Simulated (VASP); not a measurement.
**Na: single point with r2SCAN+rVV10**

The system is Na.

```xyz
1
Lattice="0.0000 1.6089 1.6089 1.6089 0.0000 1.6089 1.6089 1.6089 0.0000" Properties=species:S:1:pos:R:3 pbc="T T T"
Na    0.0000    0.0000    0.0000
```

This isn't the form of Na at room conditions, which is bcc.

```yaml
Program: VASP 6.6.1
Task: single point
Functional: r2SCAN
Dispersion: rVV10
Potentials_or_basis: VASP PAW PBE potentials, release 64 (Na_pv)
Cutoff: 550 eV
k_mesh: 14 × 14 × 14
Occupations: gaussian, width 0.1 eV
Spin: no spin polarisation
Dipole_correction: no
Further_INCAR_settings: ALGO = Normal; EDIFF = 1e-06; NBANDS = 10
```

| Item | Value |
| --- | --- |
| Pressure | 199.8 GPa |
| Band gap on the k mesh | zero (an odd number of electrons rules out a gap without spin polarisation) |

Levels at points of the mesh, in eV from the Fermi level:
| k point | band 2 | band 3 | band 4 | band 5 | band 6 | band 7 |
| --- | --- | --- | --- | --- | --- | --- |
| (0.00, 0.00, 0.00) | -28.50 | -28.50 | -8.23 | 22.53 | 22.53 | 22.53 |
| (0.50, 0.00, 0.00) | -28.73 | -28.73 | 1.41 | 2.32 | 19.90 | 19.90 |
| (0.50, 0.50, 0.00) | -29.22 | -29.22 | 1.84 | 5.70 | 9.33 | 20.11 |

Run time: 38 s on 1 thread of Intel(R) Xeon(R) Processor (Emerald Rapids), with other jobs on the host, peak memory 0.16 GiB.

Caveat: the cell stands under pressure; the PAW data sets were made with another functional, which shifts forces and pressure a little.
